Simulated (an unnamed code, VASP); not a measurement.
This is a calculation of Ga2O3 for the unnamed code.

File input.yaml:

```yaml
crystal:
  lattice:
    - [2.66501139, -1.5395405733, 0.0]
    - [2.66501139, 1.5395405733, 0.0]
    - [-0.0219932028, 0.0, 7.6364722394]
  atoms:
    - { symbol: Ga, position: [0.66684806, 0.66684806, 0.31037069] }
    - { symbol: Ga, position: [0.33315194, 0.33315194, 0.68962931] }
    - { symbol: O, position: [0.0, 0.0, 0.5] }
    - { symbol: O, position: [0.66819686, 0.66819686, 0.82365472] }
    - { symbol: O, position: [0.33180314, 0.33180314, 0.17634528] }
kpoints:
  mp_grid: { grid: [10, 10, 4] }
scf:
  occupations: { method: fermi_dirac, width: 0.05 }
hamiltonian:
  xc: pbe
  pseudopotentials: { kind: all_electron, lapw: { basis_error: 0.001 } }
output:
  forces: true
  stress: true
  eigenvalues: true
```

Potentials or basis: all-electron LAPW, scalar-relativistic.

Run with:

```console
$ dft run input.yaml --threads 4 --pin off --max-ram 12288MiB --backend cpu --events-out ev --progress --plain --runs-dir out
```

**Question.** Translate it to VASP 6.6.1. Potentials there: VASP PAW PBE potentials, release 64 (Ga_d, O).

**Answer.** As run (the cutoff follows the program's own potentials):

File INCAR:

```
PREC = Accurate ; ENCUT = 520
EDIFF = 1E-7 ; ISMEAR = -1
SIGMA = 0.05 ; LREAL = False
LASPH = True ; NELM = 60
ALGO = Normal ; ISIF = 2
LWAVE = False ; LCHARG = False
GGA = PE ; NBANDS = 30
```

KPOINTS

```
Automatic mesh
0
Gamma
  10 10 4
```

Contents of POSCAR:

```
Ga2O3
1.0
    2.6650113900     -1.5395405733      0.0000000000
    2.6650113900      1.5395405733      0.0000000000
   -0.0219932028      0.0000000000      7.6364722394
Ga O
2 3
Direct
    0.6668480600      0.6668480600      0.3103706900
    0.3331519400      0.3331519400      0.6896293100
    0.0000000000      0.0000000000      0.5000000000
    0.6681968600      0.6681968600      0.8236547200
    0.3318031400      0.3318031400      0.1763452800
```

Potentials or basis: VASP PAW PBE potentials, release 64 (Ga_d, O).

Command:

```sh
$ cat potpaw_PBE.64/Ga_d/POTCAR potpaw_PBE.64/O/POTCAR > POTCAR
$ mpirun -np 1 vasp_std > vasp.out
```

Both were run:

|  | VASP | unnamed code | unnamed code less VASP |
| --- | --- | --- | --- |
| gap on the k mesh at the Fermi level (eV) | 1.50 | 1.54 | +0.040 |
| least direct gap on the mesh (eV) | 1.50 | 1.54 | +0.040 |
| pressure (GPa) | -16.6 | -17.2 | -0.65 |
| traceless stress, the component that is largest in VASP (GPa) | -4.56 | -4.37 | +0.194 |
| rms of the force components (eV/Å) | 1.598 | 1.614 | +0.0161 |

Atom by atom the forces differ by 0.020 eV/Å (rms over components). The unnamed code ran all-electron here, and VASP with PAW potentials.

How long it took:

- unnamed code: 87 s of wall time on 4 threads of an Intel Xeon at 2.5 GHz (Skylake/Cascade Lake), started by `dft run input.yaml --threads 4 --pin off --max-ram 12288MiB --backend cpu --events-out ev --progress --plain --runs-dir out`.

Each time is that of a single run on a shared host, so it is rough. A time includes anything else that the run computed. The unnamed code was a development build.
